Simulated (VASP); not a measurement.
Write the native input for VASP 6.6.1 that does the following.

```
Task                   : relaxation of cell and atoms
Functional             : PBE
Potentials or basis    : VASP PAW PBE potentials, release 64 (Cu)
Cutoff                 : 600 eV
k mesh                 : 6 × 6 × 6
Occupations            : gaussian, width 0.1 eV
Spin                   : no spin polarisation
Dipole correction      : no
Further INCAR settings : ALGO = Fast; EDIFF = 1e-07; IBRION = 2; EDIFFG = -0.04; NSW = 90; ISIF = 3
```

The structure of Cu lies in POSCAR:

```
Cu
1.0
    2.8992253600      0.0000000000      0.0000000000
    0.0000000000      2.8992253600      0.0000000000
    0.0000000000      0.0000000000      2.9190080300
Cu
2
Direct
    0.0000000000      0.5000000000      0.7479204000
    0.5000000000      0.0000000000      0.2520796000
```

The cell was generated, and may not be a known phase.

One way to write it, as run:

INCAR

```
  ALGO = Fast
  EDIFF = 1E-7
  EDIFFG = -0.04
  ENCUT = 600
  GGA = PE
  IBRION = 2
  ISIF = 3
  ISMEAR = 0
  LASPH = T
  LCHARG = F
  LREAL = F
  LWAVE = F
  NELM = 60
  NSW = 90
  PREC = Accurate
  SIGMA = 0.1
```

KPOINTS

```
k-points
0
Gamma
  6 6 6
```

Potentials or basis: VASP PAW PBE potentials, release 64 (Cu).

Command:

```sh
$ cat potpaw_PBE.64/Cu/POTCAR > POTCAR
$ mpirun -np 1 vasp_std > vasp.out
```

Results of the run:

* Relaxed volume: 12.03 Å³/atom
* Relaxed cell: a = 2.881 Å, b = 2.881 Å, c = 2.899 Å, α = 90.00°, β = 90.00°, γ = 90.00°
* Space group after relaxing (to 0.1 Å): Im-3m (No. 229)
* Energy gained by relaxing: 2.1 meV/atom
* Ionic steps: 5
* Pressure after relaxing: 0.0 GPa
* Largest force after relaxing: 0.018 eV/Å
* Band gap on the k mesh: zero (bands 11 and 12 overlap by 7.72 eV)

Caveat: the k points lie up to 0.36 Å⁻¹ apart in the final cell, too coarse for converged energies and pressures of a metal.

Wall time 26 s on 1 thread of Intel(R) Xeon(R) 6975P-C (Granite Rapids), with other jobs on the host, peak memory 0.14 GiB.
